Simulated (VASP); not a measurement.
A run of VASP 6.6.1 is set up as follows.

File INCAR:

```
SYSTEM = CeB3H12
ALGO     = Normal         ! electronic algorithm
EDIFF    = 1E-7           ! SCF threshold, eV
ENCUT    = 520            ! plane-wave cutoff, eV
GGA      = PE             ! functional
ISIF     = 2              ! what is computed and relaxed
ISMEAR   = 0              ! smearing method
ISPIN    = 2              ! spin polarisation
LASPH    = .True.         ! aspherical terms in the spheres
LCHARG   = .False.        ! write CHGCAR
LMAXMIX  = 6              ! l up to which the mixer works
LORBIT   = 11             ! projections on sites
LREAL    = Auto         
LWAVE    = .False.        ! write WAVECAR
MAGMOM   = 1 0 0 0 0 0 0 0 0 0 0 0 0 0 0 0 ! initial moments
NBANDS   = 34             ! bands
NELM     = 150            ! most SCF steps
PREC     = Accurate       ! precision mode
SIGMA    = 0.01           ! smearing width, eV
```

Contents of KPOINTS:

```
k-points
0
Gamma
  1 1 1
  0 0 0
```

File POSCAR:

```
CeB3H12
1.0
   14.8400000000      0.0000000000      0.0000000000
    0.0000000000     15.5400000000      0.0000000000
    0.0000000000      0.0000000000     10.9900000000
Ce B H
1 3 12
Direct
    0.4419872000      0.4998713000      0.5000218400
    0.6153288400      0.5006074600      0.5000218400
    0.3546489200      0.6428597200      0.5000218400
    0.3559838300      0.3561473600      0.5000218400
    0.6965828800      0.4993552100      0.5000218400
    0.5816650900      0.4627702700      0.5905805300
    0.5816650900      0.4627702700      0.4094631500
    0.5832614600      0.5749813400      0.5000218400
    0.3151576800      0.7106840400      0.5000218400
    0.4057938000      0.6339382200      0.5905805300
    0.4057938000      0.6339382200      0.4094631500
    0.3032345000      0.5791531500      0.5000218400
    0.3142210200      0.2895752900      0.5000218400
    0.3385020200      0.4029060500      0.5905805300
    0.3385020200      0.4029060500      0.4094631500
    0.4394642900      0.3454800500      0.5000218400
```

Potentials or basis: VASP PAW PBE potentials, release 64 (Ce, B, H).

The run is started by

```sh
$ cat potpaw_PBE.64/Ce/POTCAR potpaw_PBE.64/B/POTCAR potpaw_PBE.64/H/POTCAR > POTCAR
$ mpirun -np 1 vasp_gam > vasp.out
```

(1) Estimate the net moment.

(2) Estimate the gap between the frontier levels.

(3) Estimate the largest force.

(4) What does it give for the site moments?

## Answers

(1) 1.00 μB per cell.

(2) 0.00 eV.

(3) 0.164 eV/Å.

(4) Ce +0.97; B -0.00; H -0.00 μB.

Caveat: the magnetic or orbital state may not be the lowest; spin-orbit coupling is left out, which moves the levels of the heavy elements; without U or exact exchange the f levels are misplaced, which can close gaps and shift moments and volumes.

Timing: the PBE single point behind this (16 atoms in its input) took 31 min of wall time on one MPI rank of AMD EPYC 7R43 (Zen 3). The host was shared with other jobs.
